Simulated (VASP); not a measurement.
## Cs8In4Ag3Cl24 (a cell with a defect): single point with PBE+D3(BJ)

System: Cs8In4Ag3Cl24 (a cell with a defect).

```
Cs In Ag Cl
1.0
    10.68040    0.00000    0.00000
     0.00000   10.68040    0.00000
     0.00000    0.00000   10.68040
Cs In Ag Cl
8 4 3 24
Direct
  0.72388 0.76155 0.71920
  0.23291 0.24314 0.21751
  0.20787 0.25235 0.68910
  0.73905 0.77182 0.21637
  0.22428 0.72320 0.20258
  0.71124 0.26564 0.73566
  0.72711 0.21166 0.24999
  0.19524 0.74107 0.74787
  0.95768 0.99471 0.97850
  0.47292 0.46871 0.96907
  0.44084 0.01376 0.46952
  0.96266 0.51199 0.45156
  0.46782 0.53254 0.47535
  0.97122 0.97723 0.46171
  0.46564 0.97002 0.95911
  0.22744 0.48810 0.46177
  0.48267 0.43682 0.20823
  0.71574 0.53543 0.43858
  0.47447 0.24418 0.47759
  0.42629 0.77750 0.43319
  0.50902 0.53596 0.73392
  0.69540 0.01619 0.47477
  0.99508 0.97498 0.22840
  0.21039 0.04482 0.48104
  0.99691 0.73310 0.45463
  0.94938 0.26205 0.49802
  0.97301 0.99080 0.70425
  0.70018 0.48558 0.00184
  0.95779 0.52287 0.69371
  0.23767 0.46746 0.93752
  0.94805 0.21645 0.98333
  0.99631 0.76668 0.97640
  0.99796 0.50238 0.23197
  0.21122 0.01413 0.99870
  0.38004 0.99022 0.72464
  0.71604 0.96088 0.96284
  0.46120 0.72876 0.01589
  0.47786 0.23019 0.91811
  0.45504 0.03280 0.23209
```

| Quantity | Value |
| --- | --- |
| Program | VASP 6.6.1 |
| Task | single point |
| Functional | PBE |
| Dispersion | D3(BJ) |
| Potentials or basis | VASP PAW PBE potentials, release 64 (Cs_sv, In_d, Ag, Cl) |
| Cutoff | 400 eV |
| k mesh | 1 × 1 × 1 |
| Occupations | fermi-dirac, width 0.05 eV |
| Spin | no spin polarisation |
| Dipole correction | no |
| Charge | -1 |
| Further INCAR settings | LREAL = Auto; ALGO = Normal; EDIFF = 1e-06; NBANDS = 188; NELECT = 326.0 |

* Largest force: 1.938 eV/Å
* Dispersion energy per atom: -0.208 eV

Forces in eV/Å, atoms in the order of the input:
```
Cs   0.105 -0.081 -0.145
Cs  -0.345  0.241 -0.022
Cs  -0.083  0.418  0.547
Cs  -0.221 -0.324  0.073
Cs  -0.133  0.076  0.087
Cs   0.426  0.038 -0.322
Cs   0.034  0.514 -0.338
Cs   0.245 -0.155 -0.310
In   0.873 -0.493 -0.218
In  -0.119  0.176  0.129
In   0.410 -0.249  0.220
In  -0.072 -1.410  1.328
Ag  -0.062 -0.237 -0.056
Ag  -0.254  0.393  0.360
Ag  -0.286  0.089  0.028
Cl  -0.095  0.038  0.135
Cl  -0.458  0.178 -0.098
Cl   0.184 -0.090  0.091
Cl   0.016  0.275  0.348
Cl   0.315  0.202  0.418
Cl  -0.274 -0.194  0.018
Cl  -0.316 -0.678  0.432
Cl  -0.448  0.219 -0.367
Cl  -0.072 -0.329 -0.681
Cl   0.062  0.919  0.076
Cl  -0.093  0.584 -0.485
Cl  -0.183 -0.027  0.677
Cl   0.375  0.069 -0.327
Cl  -0.101 -0.122 -0.285
Cl   0.423  0.114  0.273
Cl  -0.174  0.473 -0.052
Cl  -0.535 -0.034  0.012
Cl  -0.256 -0.373 -0.734
Cl  -0.412 -0.139 -0.293
Cl   0.902 -0.211 -0.516
Cl   0.393  0.298  0.096
Cl   0.194 -0.193 -0.293
Cl  -0.209  0.322  0.368
Cl   0.244 -0.296 -0.174
```

Levels at points of the mesh, in eV from the Fermi level:
```csv
k point,band 161,band 162,band 163,band 164,band 165,band 166
"(0.00, 0.00, 0.00)",-0.97,-0.94,-0.75,0.75,1.95,2.17
```

Wall time 9.2 min on 1 thread of Intel Xeon 8259CL, on a shared host, peak memory 0.72 GiB.

Caveat: the k points lie up to 0.59 Å⁻¹ apart; the cell carries a net charge on a neutralising background, which shifts energy and pressure; the cell is charged against a uniform background, so pressure and absolute levels hang on convention; the atoms stand as in a frame of molecular dynamics; spin-orbit coupling is left out, which moves the levels of the heavy elements.
